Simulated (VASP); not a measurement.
# Hf (P6_3/mmc) in VASP: notebook

The runs below take Hf through electric field gradients, with PBEsol.

Program: VASP 6.6.1. These are calculated values, not measurements. Logs are shortened: lines on timing, memory, paths and dates and some standing lists are left out, and cuts for length are marked.

## (1) The cell of the first run

Symmetry: P6_3/mmc, No. 194, hexagonal system. Conventional cell: a = 3.197 Å, b = 3.197 Å, c = 5.159 Å, α = 90.00°, β = 90.00°, γ = 120.00°. Hf (site symmetry -6m2) has 12 Hf at 3.17 to 3.20 Å within 4.2 Å.

## (2) Electric field gradients, PBEsol (zz strain of +2 %)

Contents of INCAR:

```
PREC     = Accurate       # precision mode
ENCUT    = 400            # plane-wave cutoff, eV
EDIFF    = 1E-8           # SCF threshold, eV
ISMEAR   = -1             # smearing method
SIGMA    = 0.05           # smearing width, eV
LREAL    = F              # projectors in reciprocal space
LASPH    = T              # aspherical terms in the spheres
NELM     = 120            # most SCF steps
ALGO     = Normal         # electronic algorithm
ISIF     = 2              # what is computed and relaxed
LWAVE    = F              # write WAVECAR
LCHARG   = F              # write CHGCAR
GGA      = PS             # functional
LEFG     = T            
NBANDS   = 17             # bands
GGA_COMPAT= F
```

Contents of KPOINTS:

```
regular mesh
0
Gamma
  13 13 7
```

Contents of POSCAR:

```
Hf
1.0
    3.1966985242      0.0000000000      0.0000000000
   -1.5983492621      2.7684221302      0.0000000000
    0.0000000000      0.0000000000      5.1589560000
Hf
2
Direct
    0.3333333333      0.6666666667      0.2500000000
    0.6666666667      0.3333333333      0.7500000000
```

Potentials or basis: VASP PAW PBE potentials, release 64 (Hf_pv).

Run with:

```console
$ cat potpaw_PBE.64/Hf_pv/POTCAR > POTCAR
$ mpirun -np 1 vasp_std > vasp.out
```

OUTCAR:

```text
PREC = Accurate
   ENCUT = 400
   EDIFF = 1E-8
   ISMEAR = -1
   LREAL = F
   LASPH = T
   NELM = 120
   ISIF = 2
   GGA = PS

 ion  position               nearest neighbor table
   1  0.333  0.667  0.250-   2 3.17   2 3.17   2 3.17   2 3.17   2 3.17   2 3.17
   2  0.667  0.333  0.750-   1 3.17   1 3.17   1 3.17   1 3.17   1 3.17   1 3.17

  LATTYP: Found a hexagonal cell.
 ALAT       =     3.1966985242
 C/A-ratio  =     1.6138387655

  Lattice vectors:

 A1 = (   3.1966985242,   0.0000000000,   0.0000000000)
 A2 = (  -1.5983492621,   2.7684221302,   0.0000000000)
 A3 = (   0.0000000000,   0.0000000000,   5.1589560000)

Analysis of symmetry for initial positions (statically):
=====================================================================
 Subroutine PRICEL returns:
 Original cell was already a primitive cell.

 Routine SETGRP: Setting up the symmetry group for a
 hexagonal supercell.

 Subroutine GETGRP returns: Found 24 space group operations
 (whereof 12 operations were pure point group operations)
 out of a pool of 24 trial point group operations.

The static configuration has the point symmetry D_3d.
 The point group associated with its full space group is D_6h.

Analysis of symmetry for dynamics (positions and initial velocities):
=====================================================================
 Subroutine PRICEL returns:
 Original cell was already a primitive cell.

 Routine SETGRP: Setting up the symmetry group for a
 hexagonal supercell.

 Subroutine GETGRP returns: Found 24 space group operations
 (whereof 12 operations were pure point group operations)
 out of a pool of 24 trial point group operations.

The dynamic configuration has the point symmetry D_3d.
 The point group associated with its full space group is D_6h.

 Subroutine INISYM returns: Found 24 space group operations
 (whereof 12 operations are pure point group operations),
 and found     1 'primitive' translations

----------------------------------------------------------------------------------------

                                     Primitive cell

  volume of cell :      45.6558

  direct lattice vectors                    reciprocal lattice vectors
     3.196698524  0.000000000  0.000000000     0.312822743  0.180608295  0.000000000
    -1.598349262  2.768422130  0.000000000     0.000000000  0.361216589  0.000000000
     0.000000000  0.000000000  5.158956000     0.000000000  0.000000000  0.193837668

  length of vectors
     3.196698524  3.196698524  5.158956000     0.361216589  0.361216589  0.193837668

  position of ions in fractional coordinates (direct lattice)
     0.333333333  0.666666667  0.250000000
     0.666666667  0.333333333  0.750000000

  ion indices of the primitive-cell ions
   primitive index   ion index
                 1           1
                 2           2

----------------------------------------------------------------------------------------

 KPOINTS: regular mesh

Automatic generation of k-mesh.
 Grid dimensions read from file:
 generate k-points for:   13   13    7

 Generating k-lattice:

  Cartesian coordinates                     Fractional coordinates (reciprocal lattice)
     0.024063288  0.013892946  0.000000000     0.076923077 -0.000000000  0.000000000
     0.000000000  0.027785891  0.000000000     0.000000000  0.076923077  0.000000000
     0.000000000  0.000000000  0.027691095     0.000000000  0.000000000  0.142857143

  Length of vectors
     0.027785891  0.027785891  0.027691095

  Shift w.r.t. Gamma in fractional coordinates (k-lattice)
     0.000000000  0.000000000  0.000000000

 Subroutine IBZKPT returns following result:
 ===========================================

 Found     84 irreducible k-points:

 Following reciprocal coordinates:
            Coordinates               Weight
  0.000000  0.000000  0.000000      1.000000
  0.076923 -0.000000  0.000000      6.000000
  0.153846  0.000000  0.000000      6.000000
  0.230769  0.000000  0.000000      6.000000
  0.307692  0.000000  0.000000      6.000000
  0.384615  0.000000  0.000000      6.000000
[... 16 lines left out ...]
  0.076923 -0.000000  0.142857     12.000000
  0.153846  0.000000  0.142857     12.000000
 [... further k-points ...]
   k-points           NKPTS =     84   k-points in BZ     NKDIM =     84   number of bands    NBANDS=     17
   number of dos      NEDOS =    301   number of ions     NIONS =      2
   total plane-waves  NPLWV =  20736
   dimension x,y,z NGX =    24 NGY =   24 NGZ =   36
   dimension x,y,z NGXF=    48 NGYF=   48 NGZF=   72
   ions per type =               2
   NGX,Y,Z   is equivalent  to a cutoff of  12.48, 12.48, 11.60 a.u.
   NGXF,Y,Z  is equivalent  to a cutoff of  24.96, 24.96, 23.20 a.u.
 SYSTEM =  unknown system
   PREC   = accura    normal or accurate (medium, high low for compatibility)
   ISTART =      0    job   : 0-new  1-cont  2-samecut
   ICHARG =      2    charge: 1-file 2-atom 10-const
   ISPIN  =      1    spin polarized calculation?
   LNONCOLLINEAR =      F non collinear calculations
   LSORBIT =      F    spin-orbit coupling
   LASPH  =      T    aspherical Exc in radial PAW
   ENCUT  =  400.0 eV  29.40 Ry    5.42 a.u.   5.21  5.21  8.41*2*pi/ulx,y,z
   NELM   =    120;   NELMIN=  2; NELMDL= -5     # of ELM steps
   EDIFF  = 0.1E-07   stopping-criterion for ELM
   LREAL  =      F    real-space projection
   EDIFFG = 0.1E-06   stopping-criterion for IOM
   NSW    =      0    number of steps for IOM
   IBRION =     -1    ionic relax: 0-MD 1-quasi-New 2-CG
   NFREE  =      0    steps in history (QN), initial steepest desc. (CG)
   ISIF   =      2    stress and relaxation
   ISYM   =      2    0-nonsym 1-usesym 2-fastsym
   POTIM  = 0.5000    time-step for ionic-motion
   TEBEG  =    0.0;   TEEND  =   0.0 temperature during run
   PSTRESS=    0.0 pullay stress
   NELECT =      20.0000    total number of electrons
   NUPDOWN=      -1.0000    fix difference up-down
   EMIN   =  10.00;   EMAX   =-10.00  energy-range for DOS
   EFERMI =   0.00;   METHOD = LEGACY
   ISMEAR =    -1;   SIGMA  =   0.05  broadening in eV -4-tet -1-fermi 0-gaus
   EFERMI_NEDOS =   21; number of points for ismear=-14 and -15
   IALGO  =     38    algorithm
   IMIX   =      4    mixing-type and parameters
     AMIX     =   0.40;   BMIX     =  1.00
     AMIX_MAG =   1.60;   BMIX_MAG =  1.00
  volume/ion in A,a.u.               =      22.83       154.05
  Fermi-wavevector in a.u.,A,eV,Ry     =   1.243329  2.349552 21.032813  1.545868
  Thomas-Fermi vector in A             =   2.377645
   LORBIT       =      0    0 simple, 1 ext, 2 COOP (PROOUT), +10 PAW based schemes
   GGA     = PS    functional components
   LHFCALC =     F    Hartree Fock is set to
   AEXX    =    0.0000 exact exchange contribution
   IVDW    =     0    specifies the selected vdW correction
   LEPSILON=     F    determine dielectric tensor
   LRPA    =     F    only Hartree local field effects (RPA)
 non-spin polarized calculation
  energy-cutoff  :      400.00
  volume of cell :       45.66
 maximum number of plane-waves:       843
 NGX is ok and might be reduce to    24

 number of electron      20.0000008 magnetization

 Free energy of the ion-electron system (eV)
  ---------------------------------------------------
  ext. energy  EPLUGINS =         0.00000000
  ---------------------------------------------------
  free energy    TOTEN  =       -20.95449178 eV

  energy without entropy =      -20.94033281  energy(sigma->0) =      -20.94741230

 E-fermi :   4.6121     XC(G=0): -11.2995

 val. band max:        4.6111316726   @ k =   0.3077   0.2308   0.4286
 cond. band min:       4.6200417688   @ k =   0.0769  -0.0000   0.1429
 fundamental gap:      0.0089100962
 Fermi energy:         4.6120773634

 k-point     1 :       0.0000    0.0000    0.0000
  band No.  band energies     occupation
      1     -26.4027      2.00000
      2     -25.7021      2.00000
      3     -25.7021      2.00000
      4     -25.6216      2.00000
      5     -25.5934      2.00000
      6     -25.5934      2.00000
[... 9 lines left out ...]
     16       7.3489      0.00000
     17       9.8683      0.00000
[... 441 lines left out ...]
 k-point    24 :       0.1538    0.0000    0.1429
  band No.  band energies     occupation
      1     -26.3181      2.00000
      2     -25.8172      2.00000
      3     -25.7548      2.00000
      4     -25.7349      2.00000
      5     -25.6518      2.00000
      6     -25.6186      2.00000
[... 9 lines left out ...]
     16       7.3659      0.00000
     17      10.2310      0.00000

 [... further k-points ...]

------------------------ aborting loop because EDIFF is reached ----------------------------------------

  FORCE on cell =-STRESS in cart. coord.  units (eV):
  Direction    XX          YY          ZZ          XY          YZ          ZX
  --------------------------------------------------------------------------------------
  -------------------------------------------------------------------------------------
  Total       -1.5038199     -1.5038199     -2.2502738     -0.0000000      0.0000000     -0.0000000
  in kB      -52.7728571    -52.7728571    -78.9678168     -0.0000000      0.0000000     -0.0000000
  external PRESSURE =     -61.5045103 kB  Pullay stress =       0.0000000 kB

 VOLUME and BASIS-vectors are now :
 -----------------------------------------------------------------------------
  energy-cutoff  :      400.00
  volume of cell :       45.66
      direct lattice vectors                 reciprocal lattice vectors
     3.196698524  0.000000000  0.000000000     0.312822743  0.180608295  0.000000000
    -1.598349262  2.768422130  0.000000000     0.000000000  0.361216589  0.000000000
     0.000000000  0.000000000  5.158956000     0.000000000  0.000000000  0.193837668

 POSITION                                       TOTAL-FORCE (eV/Angst)
 -----------------------------------------------------------------------------------
     -0.00000      1.84561      1.28974         0.000000      0.000000      0.000000
      1.59835      0.92281      3.86922        -0.000000     -0.000000      0.000000
 -----------------------------------------------------------------------------------
    total drift:                               -0.000000      0.000000     -0.000000

  FREE ENERGIE OF THE ION-ELECTRON SYSTEM (eV)
  ---------------------------------------------------
  free  energy   TOTEN  =       -20.9544917819 eV

  energy  without entropy=      -20.9403328120  energy(sigma->0) =      -20.94741230

 Electric field gradients (V/A^2)
---------------------------------------------------------------------
 ion       V_xx      V_yy      V_zz      V_xy      V_xz      V_yz
---------------------------------------------------------------------
   1     -29.258   -29.257    58.515     0.000     0.000    -0.000
   2     -29.258   -29.257    58.515     0.000    -0.000     0.000
---------------------------------------------------------------------

 Electric field gradients after diagonalization (V/A^2)
 (convention: |V_zz| > |V_xx| > |V_yy|)
----------------------------------------------------------------------
 ion       V_xx      V_yy      V_zz     asymmetry (V_yy - V_xx)/ V_zz
----------------------------------------------------------------------
   1     -29.258   -29.257    58.515       0.000
   2     -29.258   -29.257    58.515       0.000
----------------------------------------------------------------------

           NMR quadrupolar parameters

 Cq : quadrupolar parameter    Cq=e*Q*V_zz/h
 eta: asymmetry parameters     (V_yy - V_xx)/ V_zz
 Q  : nuclear electric quadrupole moment in mb (millibarn)
----------------------------------------------------------------------
 ion       Cq(MHz)       eta       Q (mb)
----------------------------------------------------------------------
   1       0.141       0.000       1.000
   2       0.141       0.000       1.000
----------------------------------------------------------------------
```

Run time: 32 s. Hardware: 1 thread of Intel Xeon 8481C, shared host; peak memory 0.18 GiB.

Results:

```
Free energy                             : -20.9545 eV
Pressure                                : -6.2 GPa
Band gap on the k mesh                  : zero (bands 10 and 11 overlap by 1.58 eV)
Largest electric field gradient by atom : Hf +58.5 V/Å²
```

Levels at points of the mesh, in eV from the Fermi level:
```tsv
k point	band 7	band 8	band 9	band 10	band 11	band 12	band 13	band 14
(0.00, 0.00, 0.00)	-7.31	-3.70	0.45	1.21	1.21	1.25	1.96	1.96
```

Electric field gradients, principal values (V/Å²):
```csv
atom,least,middle,greatest (by size)
1 Hf,-29.257,-29.258,58.515
2 Hf,-29.257,-29.258,58.515
```

Caveat: the cell differs from its parent crystal (zz strain of +2 %); the cell stands under tension; without QUAD_EFG the Cq values of the log hold for a quadrupole moment of 1 mb, not for the nuclei; the PAW data sets were made with another functional, which shifts forces and pressure a little; spin-orbit coupling is left out, which moves the levels of the heavy elements.

## (3) Electric field gradients, PBEsol (equal xx and yy strain of -1 %)

Contents of INCAR:

```
SYSTEM = Hf
PREC = Accurate
ENCUT = 400
EDIFF = 1E-8
ISMEAR = -1
SIGMA = 0.05
LREAL = .FALSE.
LASPH = .TRUE.
NELM = 120
ALGO = Normal
ISIF = 2
LWAVE = .FALSE.
LCHARG = .FALSE.
GGA = PS
LEFG = .TRUE.
NBANDS = 17
GGA_COMPAT = .FALSE.
```

Contents of KPOINTS:

```
Automatic mesh
0
G
  13 13 7
  0 0 0
```

Contents of POSCAR:

```
Hf
1.0
    3.1647315390      0.0000000000      0.0000000000
   -1.5823657695      2.7407379089      0.0000000000
    0.0000000000      0.0000000000      5.0578000000
Hf
2
Direct
    0.3333333333      0.6666666667      0.2500000000
    0.6666666667      0.3333333333      0.7500000000
```

Potentials or basis: VASP PAW PBE potentials, release 64 (Hf_pv).

Run with:

```console
$ cat potpaw_PBE.64/Hf_pv/POTCAR > POTCAR
$ mpirun -np 1 vasp_std > vasp.out
```

OUTCAR:

```text
SYSTEM = Hf
   PREC = Accurate
   ENCUT = 400
   EDIFF = 1E-8
   ISMEAR = -1
   LREAL = .FALSE.
   LASPH = .TRUE.
   NELM = 120
   ISIF = 2
   GGA = PS

 ion  position               nearest neighbor table
   1  0.333  0.667  0.250-   2 3.12   2 3.12   2 3.12   2 3.12   2 3.12   2 3.12
   2  0.667  0.333  0.750-   1 3.12   1 3.12   1 3.12   1 3.12   1 3.12   1 3.12

  LATTYP: Found a hexagonal cell.
 ALAT       =     3.1647315390
 C/A-ratio  =     1.5981766345

  Lattice vectors:

 A1 = (   3.1647315390,   0.0000000000,   0.0000000000)
 A2 = (  -1.5823657695,   2.7407379089,   0.0000000000)
[... 695 lines left out ...]
  free  energy   TOTEN  =       -21.0041039090 eV

  energy  without entropy=      -20.9903439443  energy(sigma->0) =      -20.99722393

 Electric field gradients (V/A^2)
---------------------------------------------------------------------
 ion       V_xx      V_yy      V_zz      V_xy      V_xz      V_yz
---------------------------------------------------------------------
   1     -38.428   -38.428    76.857     0.000     0.000    -0.000
   2     -38.428   -38.428    76.857     0.000    -0.000     0.000
---------------------------------------------------------------------

 Electric field gradients after diagonalization (V/A^2)
 (convention: |V_zz| > |V_xx| > |V_yy|)
----------------------------------------------------------------------
 ion       V_xx      V_yy      V_zz     asymmetry (V_yy - V_xx)/ V_zz
----------------------------------------------------------------------
   1     -38.429   -38.428    76.857       0.000
   2     -38.429   -38.428    76.857       0.000
----------------------------------------------------------------------

           NMR quadrupolar parameters

 Cq : quadrupolar parameter    Cq=e*Q*V_zz/h
 eta: asymmetry parameters     (V_yy - V_xx)/ V_zz
 Q  : nuclear electric quadrupole moment in mb (millibarn)
----------------------------------------------------------------------
 ion       Cq(MHz)       eta       Q (mb)
----------------------------------------------------------------------
   1       0.186       0.000       1.000
   2       0.186       0.000       1.000
----------------------------------------------------------------------
```

OSZICAR:

```text
N       E                     dE             d eps       ncg     rms          rms(c)
DAV:   1     0.432947464124E+02    0.43295E+02   -0.99346E+03  2888   0.922E+02
DAV:   2    -0.200883321819E+02   -0.63383E+02   -0.61790E+02  3792   0.222E+02
DAV:   3    -0.217635163193E+02   -0.16752E+01   -0.16654E+01  3568   0.253E+01
DAV:   4    -0.217766928379E+02   -0.13177E-01   -0.13169E-01  3742   0.276E+00
DAV:   5    -0.217768252514E+02   -0.13241E-03   -0.13239E-03  3624   0.240E-01    0.663E+01
DAV:   6    -0.212123190092E+02    0.56451E+00   -0.50814E-01  3424   0.447E+00    0.392E+01
DAV:   7    -0.210146935304E+02    0.19763E+00   -0.83664E-01  3454   0.551E+00    0.185E+00
DAV:   8    -0.210040074466E+02    0.10686E-01   -0.52763E-02  3415   0.149E+00    0.389E-01
DAV:   9    -0.210041130241E+02   -0.10558E-03   -0.11898E-03  3717   0.239E-01    0.188E-01
DAV:  10    -0.210041034816E+02    0.95424E-05   -0.54118E-05  3448   0.498E-02    0.219E-01
DAV:  11    -0.210041038655E+02   -0.38391E-06   -0.55167E-06  3753   0.155E-02    0.121E-02
DAV:  12    -0.210041039806E+02   -0.11511E-06   -0.43149E-07  3501   0.426E-03    0.435E-03
DAV:  13    -0.210041039157E+02    0.64928E-07   -0.12445E-08  2497   0.831E-04    0.573E-04
DAV:  14    -0.210041039090E+02    0.66586E-08   -0.11496E-09  1911   0.275E-04
   1 F= -.21004104E+02 E0= -.20997224E+02  d E =-.137600E-01
```

It took 29 s on 1 thread of Intel Xeon 8481C, shared host; peak memory 0.17 GiB.

What came out:

| Property | Result |
| --- | --- |
| Free energy | -21.0041 eV |
| Pressure | -2.1 GPa |
| Band gap on the k mesh | zero (bands 10 and 11 overlap by 1.57 eV) |
| Largest electric field gradient by atom | Hf +76.9 V/Å² |

Stress tensor (GPa, compression positive):
```
-1.64  0.00  0.00
 0.00 -1.64  0.00
 0.00  0.00 -3.08
```

Electric field gradients, principal values (V/Å²):
| atom | least | middle | greatest (by size) |
| --- | --- | --- | --- |
| 1 Hf | -38.428 | -38.429 | 76.857 |
| 2 Hf | -38.428 | -38.429 | 76.857 |

Caveat: the cell differs from its parent crystal (equal xx and yy strain of -1 %); without QUAD_EFG the Cq values of the log hold for a quadrupole moment of 1 mb, not for the nuclei; the PAW data sets were made with another functional, which shifts forces and pressure a little; spin-orbit coupling is left out, which moves the levels of the heavy elements.
